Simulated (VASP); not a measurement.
Here is a VASP 6.6.1 calculation.

The input INCAR:

```
PREC = Accurate ; ENCUT = 520
EDIFF = 1E-6 ; ISMEAR = -1
SIGMA = 0.1551 ; LREAL = Auto
LASPH = True ; NELM = 80
ALGO = Normal ; ISIF = 2
LWAVE = False ; LCHARG = True
GGA = PE ; LELF = True
LVHAR = True ; NBANDS = 82
```

KPOINTS

```
Automatic mesh
0
Gamma
  2 2 2
  0.5 0.5 0.5
```

File POSCAR:

```
AlRu
1.0
    6.1005474391      0.0000000000      0.0000000000
    0.0000000000     -6.1005474391      0.0000000000
    0.0000000000      0.0000000000     -6.1005474391
Al Ru
8 8
Direct
   -0.0037765463      0.4921051807      0.5224006586
    0.0259935689      0.4828601088     -0.0159782382
    0.0079560073     -0.0156426945      0.4863978241
    0.0335581359      0.0193043331      0.0156641680
    0.5070466267      0.5354698136      0.5160191002
    0.4949268947      0.5193388022     -0.0391105884
    0.4868105739     -0.0192469612      0.5143708874
    0.4915875223      0.0118256600     -0.0200719692
    0.2553557718      0.2741712964      0.2723031034
    0.2513233468      0.2479369294      0.7237214437
    0.2658417160      0.7336221945      0.2188238045
    0.2218074711      0.7858507860      0.7294384716
    0.7185446952      0.2577011351      0.2396670159
    0.7434767200      0.2547158293      0.7588969754
    0.7592995623      0.7064769257      0.2082088555
    0.7527498222      0.7834906699      0.7677489679
```

Potentials or basis: VASP PAW PBE potentials, release 64 (Al, Ru_pv).

Launch:

```sh
$ cat potpaw_PBE.64/Al/POTCAR potpaw_PBE.64/Ru_pv/POTCAR > POTCAR
$ mpirun -np 1 vasp_std > vasp.out
```

Question: Predict the largest force.

Answer: 3.345 eV/Å.

Question: Estimate the pressure.

Answer: -1.7 GPa.

Forces on the atoms (eV/Å):
```
Al  -0.644 -0.697  0.826
Al  -0.427 -0.140  0.141
Al  -1.551 -1.177  1.437
Al  -1.103 -0.164 -0.028
Al   0.130  0.628  0.264
Al  -0.542  0.845 -0.007
Al   1.223 -0.892  1.501
Al  -0.301 -0.022 -0.929
Ru   0.908  0.587  0.351
Ru   0.002 -0.724 -0.303
Ru  -0.661 -0.795 -1.277
Ru   1.293  2.638 -1.599
Ru   0.363 -0.317 -0.456
Ru   0.385  0.421  0.620
Ru   0.145 -1.043 -1.039
Ru   0.780  0.853  0.499
```

Caveat: the k points lie up to 0.51 Å⁻¹ apart; the atoms stand as in a frame of molecular dynamics; forces of over 1 eV/Å act on the atoms, so gaps and moduli don't describe the material at rest.

Timing: the PBE single point behind this (16 atoms in its input) took 82 s on one MPI rank of Intel Xeon 6975P-C (Granite Rapids). The host was shared with other jobs.
